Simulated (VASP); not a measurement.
Set up this calculation in VASP 6.6.1, as the native input.

```
Task                   : single point
Functional             : PBE
Potentials or basis    : VASP PAW PBE potentials, release 64 (Mn_pv, B)
Cutoff                 : 500 eV
k mesh                 : 6 × 6 × 3
Occupations            : gaussian, width 0.2 eV
Spin                   : collinear spin, ferromagnetic start
Starting moments       : [4.0, 0.0, 0.0, 0.0, 0.0, 0.0] μB
Dipole correction      : no
Further INCAR settings : ALGO = Normal; EDIFF = 1e-06; NBANDS = 27
```

The structure of MnB5 lies in POSCAR:

```
MnB5
1.0
    3.2497129543      0.0000000031      0.0000000000
   -1.6248564798      2.8143339719      0.0000000000
    0.0000000000      0.0000000000      6.4420385163
Mn B
1 5
Direct
    0.0000000000      0.0000000000      0.0000000000
    0.5000000000      0.0000000000      0.5000000000
    0.0000000000      0.5000000000      0.5000000000
    0.5000000000      0.5000000000      0.5000000000
    0.0000000000      0.0000000000      0.3092975617
    0.0000000000      0.0000000000      0.6907024383
```

The cell was generated, and may not be a known phase.

These files were run (other wordings do the same):

INCAR

```
SYSTEM = MnB5
ALGO = Normal ; EDIFF = 1E-6
ENCUT = 500 ; GGA = PE
GGA_COMPAT = .FALSE. ; ISIF = 2
ISMEAR = 0 ; ISPIN = 2
LASPH = .TRUE. ; LCHARG = .FALSE.
LMAXMIX = 4 ; LORBIT = 11
LREAL = .FALSE. ; LWAVE = .FALSE.
MAGMOM = 4 0 0 0 0 0 ; NBANDS = 27
NELM = 200 ; PREC = Accurate
SIGMA = 0.2
```

KPOINTS

```
k-points
0
G
  6 6 3
  0 0 0
```

Potentials or basis: VASP PAW PBE potentials, release 64 (Mn_pv, B).

Run with:

```sh
$ cat potpaw_PBE.64/Mn_pv/POTCAR potpaw_PBE.64/B/POTCAR > POTCAR
$ mpirun -np 1 vasp_std > vasp.out
```

Results of the run:

```
Pressure                                              : 8.2 GPa
Largest force                                         : 1.132 eV/Å
Net moment                                            : 3.61 μB per cell
Site moments                                          : Mn +3.46; B +0.01, -0.04 (each value once) μB
Valence electrons inside the program's atomic spheres : Mn 11.57; B 2.17, 1.73 (each value once)
```

Caveat: the k points lie up to 0.37 Å⁻¹ apart; a cell with one magnetic atom can't hold antiferromagnetic order, which such compounds often take; forces of over 1 eV/Å act on the atoms, so gaps and moduli don't describe the material at rest.

Run time: 100 s on 1 thread of Intel Xeon 8481C, with other jobs on the host, peak memory 0.2 GiB.
